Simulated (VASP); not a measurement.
# Y3Ge (I4/mmm) in VASP: further runs

Aim: see how the results for Y3Ge move with the level of theory and the settings. Levels: RPBE, LDA, PBEsol, r2SCAN, revPBE. Tasks: single point.

All numbers are computed with VASP 6.6.1; they aren't measurements. Logs are shortened: lines on timing, memory, paths and dates and some standing lists are left out, and cuts for length are marked.

**1. The cell of the first run**

The structure is tetragonal, space group I4/mmm (No. 139). The conventional cell has a = 4.531 Å, b = 4.531 Å, c = 10.394 Å, α = 90.00°, β = 90.00°, γ = 90.00°. Y (site symmetry 4/mmm) has 4 Ge at 3.20 Å and 8 Y at 3.45 Å within 4.2 Å. Y (site symmetry -4m2) has 8 Y at 3.20 to 3.45 Å and 4 Ge at 3.45 Å within 4.2 Å. Within 4.2 Å of Ge (site symmetry 4/mmm) lie 12 Y at 3.20 to 3.45 Å.

**2. Single point, RPBE**

INCAR

```
SYSTEM = Y3Ge
  PREC = Accurate
  ENCUT = 520
  EDIFF = 1E-6
  ISMEAR = -1
  SIGMA = 0.05
  LREAL = .FALSE.
  LASPH = .TRUE.
  NELM = 60
  ALGO = Fast
  ISIF = 2
  LWAVE = .FALSE.
  LCHARG = .FALSE.
  GGA = RP
  NBANDS = 32
```

KPOINTS

```
regular mesh
0
G
  5 5 5
  0 0 0
```

POSCAR

```
Y3Ge
1.0
   -2.2653940000      2.2653940000      5.1970200000
    2.2653940000     -2.2653940000      5.1970200000
    2.2653940000      2.2653940000     -5.1970200000
Y Ge
3 1
Direct
    0.5000000000      0.5000000000      0.0000000000
    0.2500000000      0.7500000000      0.5000000000
    0.7500000000      0.2500000000      0.5000000000
    0.0000000000      0.0000000000      0.0000000000
```

Potentials or basis: VASP PAW PBE potentials, release 64 (Y_sv, Ge_d).

Run with:

```
$ cat potpaw_PBE.64/Y_sv/POTCAR potpaw_PBE.64/Ge_d/POTCAR > POTCAR
$ mpirun -np 1 vasp_std > vasp.out
```

OUTCAR:

```text
SYSTEM = Y3Ge
   PREC = Accurate
   ENCUT = 520
   EDIFF = 1E-6
   ISMEAR = -1
   LREAL = .FALSE.
   LASPH = .TRUE.
   NELM = 60
   ISIF = 2
   GGA = RP

 ion  position               nearest neighbor table
   1  0.500  0.500  0.000-   4 3.20   4 3.20   4 3.20   4 3.20   2 3.45   2 3.45   3 3.45   3 3.45
                             3 3.45   2 3.45   3 3.45   2 3.45
   2  0.250  0.750  0.500-   3 3.20   3 3.20   3 3.20   3 3.20   4 3.45   4 3.45   1 3.45   1 3.45
                             4 3.45   1 3.45   4 3.45   1 3.45
   3  0.750  0.250  0.500-   2 3.20   2 3.20   2 3.20   2 3.20   1 3.45   1 3.45   4 3.45   4 3.45
                             4 3.45   1 3.45   4 3.45   1 3.45
   4  0.000  0.000  0.000-   1 3.20   1 3.20   1 3.20   1 3.20   3 3.45   3 3.45   2 3.45   2 3.45
                             3 3.45   2 3.45   3 3.45   2 3.45

  LATTYP: Found a body centered tetragonal cell.
 ALAT       =     4.5307880000
 C/A-ratio  =     2.2940910058

  Lattice vectors:

 A1 = (  -2.2653940000,   2.2653940000,   5.1970200000)
 A2 = (   2.2653940000,  -2.2653940000,   5.1970200000)
 A3 = (   2.2653940000,   2.2653940000,  -5.1970200000)

Analysis of symmetry for initial positions (statically):
=====================================================================
 Subroutine PRICEL returns:
 Original cell was already a primitive cell.

 Routine SETGRP: Setting up the symmetry group for a
 body centered tetragonal supercell.

 Subroutine GETGRP returns: Found 16 space group operations
 (whereof 16 operations were pure point group operations)
 out of a pool of 16 trial point group operations.

The static configuration has the point symmetry D_4h.

Analysis of symmetry for dynamics (positions and initial velocities):
=====================================================================
 Subroutine PRICEL returns:
 Original cell was already a primitive cell.

 Routine SETGRP: Setting up the symmetry group for a
 body centered tetragonal supercell.

 Subroutine GETGRP returns: Found 16 space group operations
 (whereof 16 operations were pure point group operations)
 out of a pool of 16 trial point group operations.

The dynamic configuration has the point symmetry D_4h.

 Subroutine INISYM returns: Found 16 space group operations
 (whereof 16 operations are pure point group operations),
 and found     1 'primitive' translations

----------------------------------------------------------------------------------------

                                     Primitive cell

  volume of cell :     106.6846

  direct lattice vectors                    reciprocal lattice vectors
    -2.265394000  2.265394000  5.197020000     0.000000000  0.220712159  0.096208981
     2.265394000 -2.265394000  5.197020000     0.220712159  0.000000000  0.096208981
     2.265394000  2.265394000 -5.197020000     0.220712159  0.220712159  0.000000000

  length of vectors
     6.105164767  6.105164767  6.105164767     0.240769651  0.240769651  0.312134128

  position of ions in fractional coordinates (direct lattice)
     0.500000000  0.500000000  0.000000000
     0.250000000  0.750000000  0.500000000
     0.750000000  0.250000000  0.500000000
     0.000000000  0.000000000  0.000000000

  ion indices of the primitive-cell ions
   primitive index   ion index
                 1           1
                 2           2
                 3           3
                 4           4

----------------------------------------------------------------------------------------

 KPOINTS: regular mesh

Automatic generation of k-mesh.
 Grid dimensions read from file:
 generate k-points for:    5    5    5

 Generating k-lattice:

  Cartesian coordinates                     Fractional coordinates (reciprocal lattice)
     0.000000000  0.044142432  0.019241796     0.200000000  0.000000000 -0.000000000
     0.044142432  0.000000000  0.019241796     0.000000000  0.200000000 -0.000000000
     0.044142432  0.044142432  0.000000000     0.000000000  0.000000000  0.200000000

  Length of vectors
     0.048153930  0.048153930  0.062426826

  Shift w.r.t. Gamma in fractional coordinates (k-lattice)
     0.000000000  0.000000000  0.000000000

 Subroutine IBZKPT returns following result:
 ===========================================

 Found     18 irreducible k-points:

 Following reciprocal coordinates:
            Coordinates               Weight
  0.000000  0.000000  0.000000      1.000000
  0.200000  0.000000  0.000000      8.000000
  0.400000  0.000000  0.000000      8.000000
  0.200000  0.200000  0.000000      8.000000
  0.400000  0.200000  0.000000     16.000000
 -0.400000  0.200000 -0.000000     16.000000
[... 10 lines left out ...]
 -0.400000  0.400000  0.400000      4.000000
 -0.400000 -0.400000  0.400000      2.000000
   k-points           NKPTS =     18   k-points in BZ     NKDIM =     18   number of bands    NBANDS=     32
   number of dos      NEDOS =    301   number of ions     NIONS =      4
   total plane-waves  NPLWV = 110592
   dimension x,y,z NGX =    48 NGY =   48 NGZ =   48
   dimension x,y,z NGXF=    96 NGYF=   96 NGZF=   96
   ions per type =               3   1
   NGX,Y,Z   is equivalent  to a cutoff of  13.07, 13.07, 13.07 a.u.
   NGXF,Y,Z  is equivalent  to a cutoff of  26.14, 26.14, 26.14 a.u.
 SYSTEM =  Y3Ge
   PREC   = accura    normal or accurate (medium, high low for compatibility)
   ISTART =      0    job   : 0-new  1-cont  2-samecut
   ICHARG =      2    charge: 1-file 2-atom 10-const
   ISPIN  =      1    spin polarized calculation?
   LNONCOLLINEAR =      F non collinear calculations
   LSORBIT =      F    spin-orbit coupling
   LASPH  =      T    aspherical Exc in radial PAW
   ENCUT  =  520.0 eV  38.22 Ry    6.18 a.u.  11.35 11.35 11.35*2*pi/ulx,y,z
   NELM   =     60;   NELMIN=  2; NELMDL= -5     # of ELM steps
   EDIFF  = 0.1E-05   stopping-criterion for ELM
   LREAL  =      F    real-space projection
   EDIFFG = 0.1E-04   stopping-criterion for IOM
   NSW    =      0    number of steps for IOM
   IBRION =     -1    ionic relax: 0-MD 1-quasi-New 2-CG
   NFREE  =      0    steps in history (QN), initial steepest desc. (CG)
   ISIF   =      2    stress and relaxation
   ISYM   =      2    0-nonsym 1-usesym 2-fastsym
   POTIM  = 0.5000    time-step for ionic-motion
   TEBEG  =    0.0;   TEEND  =   0.0 temperature during run
   PSTRESS=    0.0 pullay stress
   NELECT =      47.0000    total number of electrons
   NUPDOWN=      -1.0000    fix difference up-down
   EMIN   =  10.00;   EMAX   =-10.00  energy-range for DOS
   EFERMI =   0.00;   METHOD = LEGACY
   ISMEAR =    -1;   SIGMA  =   0.05  broadening in eV -4-tet -1-fermi 0-gaus
   EFERMI_NEDOS =   21; number of points for ismear=-14 and -15
   IALGO  =     68    algorithm
   IMIX   =      4    mixing-type and parameters
     AMIX     =   0.40;   BMIX     =  1.00
     AMIX_MAG =   1.60;   BMIX_MAG =  1.00
  volume/ion in A,a.u.               =      26.67       179.99
  Fermi-wavevector in a.u.,A,eV,Ry     =   1.245681  2.353996 21.112447  1.551721
  Thomas-Fermi vector in A             =   2.379892
   LORBIT       =      0    0 simple, 1 ext, 2 COOP (PROOUT), +10 PAW based schemes
   GGA     = RP    functional components
   LHFCALC =     F    Hartree Fock is set to
   AEXX    =    0.0000 exact exchange contribution
   IVDW    =     0    specifies the selected vdW correction
   LEPSILON=     F    determine dielectric tensor
   LRPA    =     F    only Hartree local field effects (RPA)
 non-spin polarized calculation
 RMM-DIIS sequential band-by-band and
  energy-cutoff  :      520.00
  volume of cell :      106.68
 maximum number of plane-waves:      2893
 NGX is ok and might be reduce to    48

 number of electron      47.0000000 magnetization

 Free energy of the ion-electron system (eV)
  ---------------------------------------------------
  ext. energy  EPLUGINS =         0.00000000
  ---------------------------------------------------
  free energy    TOTEN  =       -23.57299413 eV

  energy without entropy =      -23.53777330  energy(sigma->0) =      -23.55538372

 E-fermi :   4.2790     XC(G=0): -10.0179

 val. band max:        4.2250113261   @ k =   0.2000   0.2000   0.0000
 cond. band min:       4.3095124333   @ k =  -0.4000   0.2000  -0.0000
 fundamental gap:      0.0845011072
 Fermi energy:         4.2789818685

 k-point     1 :       0.0000    0.0000    0.0000
  band No.  band energies     occupation
      1     -38.4432      2.00000
      2     -38.3331      2.00000
      3     -38.2496      2.00000
      4     -19.8132      2.00000
      5     -19.8064      2.00000
      6     -19.8064      2.00000
[... 24 lines left out ...]
     31       7.7128      0.00000
     32       7.7136      0.00000

 k-point     2 :       0.2000    0.0000    0.0000
  band No.  band energies     occupation
      1     -38.4260      2.00000
      2     -38.3346      2.00000
      3     -38.2650      2.00000
      4     -19.8143      2.00000
      5     -19.8067      2.00000
      6     -19.8061      2.00000
[... 24 lines left out ...]
     31       7.6896      0.00000
     32       7.8742      0.00000

 k-point     3 :       0.4000    0.0000    0.0000
  band No.  band energies     occupation
      1     -38.3872      2.00000
      2     -38.3344      2.00000
      3     -38.3033      2.00000
      4     -19.8160      2.00000
      5     -19.8070      2.00000
      6     -19.8055      2.00000
[... 24 lines left out ...]
     31       7.3017      0.00000
     32       7.4833      0.00000

 k-point     4 :       0.2000    0.2000    0.0000
  band No.  band energies     occupation
      1     -38.4078      2.00000
      2     -38.3397      2.00000
      3     -38.2774      2.00000
      4     -19.8149      2.00000
      5     -19.8066      2.00000
      6     -19.8057      2.00000
[... 444 lines left out ...]
     31       7.3975      0.00000
     32       7.7880      0.00000

 k-point    17 :      -0.4000    0.4000    0.4000
  band No.  band energies     occupation
      1     -38.3964      2.00000
      2     -38.3646      2.00000
      3     -38.2649      2.00000
      4     -19.8144      2.00000
      5     -19.8055      2.00000
      6     -19.8050      2.00000
[... 24 lines left out ...]
     31       8.0019      0.00000
     32       8.0893      0.00000

 k-point    18 :      -0.4000   -0.4000    0.4000
  band No.  band energies     occupation
      1     -38.4166      2.00000
      2     -38.3602      2.00000
      3     -38.2497      2.00000
      4     -19.8135      2.00000
      5     -19.8051      2.00000
      6     -19.8051      2.00000
[... 24 lines left out ...]
     31       7.9153      0.00000
     32       7.9157      0.00000

------------------------ aborting loop because EDIFF is reached ----------------------------------------

  FORCE on cell =-STRESS in cart. coord.  units (eV):
  Direction    XX          YY          ZZ          XY          YZ          ZX
  --------------------------------------------------------------------------------------
  -------------------------------------------------------------------------------------
  Total        1.0508755      1.0508755      0.8754501      0.0000000      0.0000000      0.0000000
  in kB       15.7819249     15.7819249     13.1474063      0.0000000      0.0000000      0.0000000
  external PRESSURE =      14.9037520 kB  Pullay stress =       0.0000000 kB

 VOLUME and BASIS-vectors are now :
 -----------------------------------------------------------------------------
  energy-cutoff  :      520.00
  volume of cell :      106.68
      direct lattice vectors                 reciprocal lattice vectors
    -2.265394000  2.265394000  5.197020000     0.000000000  0.220712159  0.096208981
     2.265394000 -2.265394000  5.197020000     0.220712159  0.000000000  0.096208981
     2.265394000  2.265394000 -5.197020000     0.220712159  0.220712159  0.000000000

 POSITION                                       TOTAL-FORCE (eV/Angst)
 -----------------------------------------------------------------------------------
      0.00000      0.00000      5.19702        -0.000000      0.000000      0.000000
      2.26539      0.00000      2.59851        -0.000000     -0.000000     -0.000000
      0.00000      2.26539      2.59851         0.000000     -0.000000     -0.000000
      0.00000      0.00000      0.00000        -0.000000      0.000000      0.000000
 -----------------------------------------------------------------------------------
    total drift:                                0.000000     -0.000000      0.000000

  FREE ENERGIE OF THE ION-ELECTRON SYSTEM (eV)
  ---------------------------------------------------
  free  energy   TOTEN  =       -23.5729941343 eV

  energy  without entropy=      -23.5377732967  energy(sigma->0) =      -23.55538372
```

Wall time 6.1 min (1 thread of Intel Xeon Platinum 8488C (Sapphire Rapids), shared host); peak memory 0.36 GiB.

What came out:

| Item | Value |
| --- | --- |
| Free energy | -23.5730 eV |
| Pressure | 1.5 GPa |
| Band gap on the k mesh | zero (an odd number of electrons rules out a gap without spin polarisation) |

Levels at points of the mesh, in eV from the Fermi level:
| k point | band 21 | band 22 | band 23 | band 24 | band 25 | band 26 | band 27 | band 28 |
| --- | --- | --- | --- | --- | --- | --- | --- | --- |
| (0.00, 0.00, 0.00) | -1.21 | -1.21 | -0.51 | -0.18 | 0.16 | 0.75 | 1.25 | 1.25 |

Caveat: the PAW data sets were made with another functional, which shifts forces and pressure a little.

**3. Single point, LDA**

INCAR

```
  ALGO = Normal
  EDIFF = 1E-6
  ENCUT = 520
  ISIF = 2
  ISMEAR = -1
  LASPH = T
  LCHARG = F
  LREAL = F
  LWAVE = F
  NBANDS = 32
  NELM = 100
  PREC = Accurate
  SIGMA = 0.05
```

KPOINTS

```
k-points
0
Gamma
  5 5 5
```

POSCAR is that of step 2.

Potentials or basis: VASP PAW LDA potentials, release 64 (Y_sv, Ge_d).

Run with:

```
$ cat potpaw_LDA.64/Y_sv/POTCAR potpaw_LDA.64/Ge_d/POTCAR > POTCAR
$ mpirun -np 1 vasp_std > vasp.out
```

It took 48 s on 1 thread of Intel Xeon 8481C, shared host; peak memory 0.29 GiB.

It converged, with:

```yaml
Free_energy: -27.3459 eV
Pressure: -4.8 GPa
Band_gap_on_the_k_mesh: zero (an odd number of electrons rules out a gap without spin polarisation)
```

Stress tensor (GPa, compression positive):
```
-4.69  0.00  0.00
 0.00 -4.69  0.00
 0.00  0.00 -4.93
```

Levels at points of the mesh, in eV from the Fermi level:
| k point | band 21 | band 22 | band 23 | band 24 | band 25 | band 26 | band 27 | band 28 |
| --- | --- | --- | --- | --- | --- | --- | --- | --- |
| (0.00, 0.00, 0.00) | -1.16 | -1.16 | -0.54 | -0.09 | 0.17 | 0.65 | 1.24 | 1.24 |

Caveat: the cell stands under tension.

**4. Single point, PBEsol**

INCAR

```
ALGO = Normal
EDIFF = 1E-6
ENCUT = 520
GGA = PS
ISIF = 2
ISMEAR = -1
LASPH = T
LCHARG = F
LREAL = F
LWAVE = F
NBANDS = 32
NELM = 100
PREC = Accurate
SIGMA = 0.05
```

KPOINTS is that of step 3.

POSCAR is that of step 3.

Potentials or basis: VASP PAW PBE potentials, release 64 (Y_sv, Ge_d).

Run with:

```
$ cat potpaw_PBE.64/Y_sv/POTCAR potpaw_PBE.64/Ge_d/POTCAR > POTCAR
$ mpirun -np 1 vasp_std > vasp.out
```

OUTCAR:

```text
EDIFF = 1E-6
   ENCUT = 520
   GGA = PS
   ISIF = 2
   ISMEAR = -1
   LASPH = T
   LREAL = F
   NELM = 100
   PREC = Accurate

 ion  position               nearest neighbor table
   1  0.500  0.500  0.000-   4 3.20   4 3.20   4 3.20   4 3.20   2 3.45   2 3.45   3 3.45   3 3.45
                             3 3.45   2 3.45   3 3.45   2 3.45
   2  0.250  0.750  0.500-   3 3.20   3 3.20   3 3.20   3 3.20   4 3.45   4 3.45   1 3.45   1 3.45
                             4 3.45   1 3.45   4 3.45   1 3.45
[... 827 lines left out ...]
  --------------------------------------------------------------------------------------
  -------------------------------------------------------------------------------------
  Total       -1.7883401     -1.7883401     -1.9900104      0.0000000     -0.0000000      0.0000000
  in kB      -26.8570827    -26.8570827    -29.8857428      0.0000000     -0.0000000      0.0000000
  external PRESSURE =     -27.8666361 kB  Pullay stress =       0.0000000 kB

 VOLUME and BASIS-vectors are now :
 -----------------------------------------------------------------------------
  energy-cutoff  :      520.00
  volume of cell :      106.68
      direct lattice vectors                 reciprocal lattice vectors
    -2.265394000  2.265394000  5.197020000     0.000000000  0.220712159  0.096208981
     2.265394000 -2.265394000  5.197020000     0.220712159  0.000000000  0.096208981
     2.265394000  2.265394000 -5.197020000     0.220712159  0.220712159  0.000000000

 POSITION                                       TOTAL-FORCE (eV/Angst)
 -----------------------------------------------------------------------------------
      0.00000      0.00000      5.19702         0.000000      0.000000      0.000000
      2.26539      0.00000      2.59851         0.000000     -0.000000      0.000000
      0.00000      2.26539      2.59851        -0.000000      0.000000     -0.000000
      0.00000      0.00000      0.00000         0.000000      0.000000      0.000000
 -----------------------------------------------------------------------------------
    total drift:                                0.000000     -0.000000      0.000000

  FREE ENERGIE OF THE ION-ELECTRON SYSTEM (eV)
  ---------------------------------------------------
  free  energy   TOTEN  =       -26.7001358121 eV

  energy  without entropy=      -26.6649258140  energy(sigma->0) =      -26.68253081
```

Run time: 64 s. Hardware: 1 thread of Intel Xeon 8481C, shared host; peak memory 0.36 GiB.

What came out:

- Free energy: -26.7001 eV
- Pressure: -2.8 GPa
- Band gap on the k mesh: zero (an odd number of electrons rules out a gap without spin polarisation)

Stress tensor (GPa, compression positive):
```
-2.69  0.00  0.00
 0.00 -2.69  0.00
 0.00  0.00 -2.99
```

Levels at points of the mesh, in eV from the Fermi level:
```
           k point  band 22  band 23  band 24  band 25  band 26  band 27
(0.00, 0.00, 0.00)    -1.18    -0.52    -0.13     0.15     0.68     1.25
```

Caveat: the PAW data sets were made with another functional, which shifts forces and pressure a little.

[end of part 1 of 2]

The gap in the log of VASP goes by the Fermi energy; the results here count the filled bands.